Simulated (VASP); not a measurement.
Wanted: the native input for a VASP 6.6.1 run.

* Task: single point
* Functional: PBE
* Potentials or basis: VASP PAW PBE potentials, release 64 (Ta_pv, S)
* Cutoff: 520 eV
* k mesh: 6 × 6 × 4
* Occupations: gaussian, width 0.1 eV
* Spin: no spin polarisation
* Dipole correction: no
* Further INCAR settings: ALGO = Normal; EDIFF = 1e-06; NBANDS = 38

The structure of Ta3S4 lies in POSCAR:

```
Ta3S4
1.0
    6.8121505334     -1.6149518708      0.1744499957
    6.8121505334      1.6149518708      0.1744499957
   -2.6008924377      0.0000000000      5.4996868547
Ta S
3 4
Direct
    0.7424634289      0.7424634289      0.6854000214
    0.2575365711      0.2575365711      0.3145999786
    0.0000000000      0.0000000000      0.0000000000
    0.1059419228      0.1059419228      0.4400931975
    0.8940580772      0.8940580772      0.5599068025
    0.6376447483      0.6376447483      0.9706320369
    0.3623552517      0.3623552517      0.0293679631
```

The input as run:

INCAR

```
SYSTEM = Ta3S4
ALGO = Normal
EDIFF = 1E-6
ENCUT = 520
GGA = PE
ISIF = 2
ISMEAR = 0
LASPH = .TRUE.
LCHARG = .TRUE.
LELF = .TRUE.
LREAL = .FALSE.
LVHAR = .TRUE.
LWAVE = .FALSE.
NBANDS = 38
NELM = 80
PREC = Accurate
SIGMA = 0.1
```

KPOINTS

```
k-points
0
G
  6 6 4
  0 0 0
```

Potentials or basis: VASP PAW PBE potentials, release 64 (Ta_pv, S).

Command:

```console
$ cat potpaw_PBE.64/Ta_pv/POTCAR potpaw_PBE.64/S/POTCAR > POTCAR
$ mpirun -np 1 vasp_std > vasp.out
```

Results of the run:

- Pressure: 0.1 GPa
- Largest force: 0.022 eV/Å
- Band gap on the k mesh: zero (an odd number of electrons rules out a gap without spin polarisation)

Caveat: spin-orbit coupling is left out, which moves the levels of the heavy elements; an odd number of electrons without spin polarisation forces a metal; a magnetic or distorted state may lie lower.

Wall time 4.9 min on 1 thread of Intel(R) Xeon(R) 6975P-C (Granite Rapids) (shared host), peak memory 0.45 GiB.
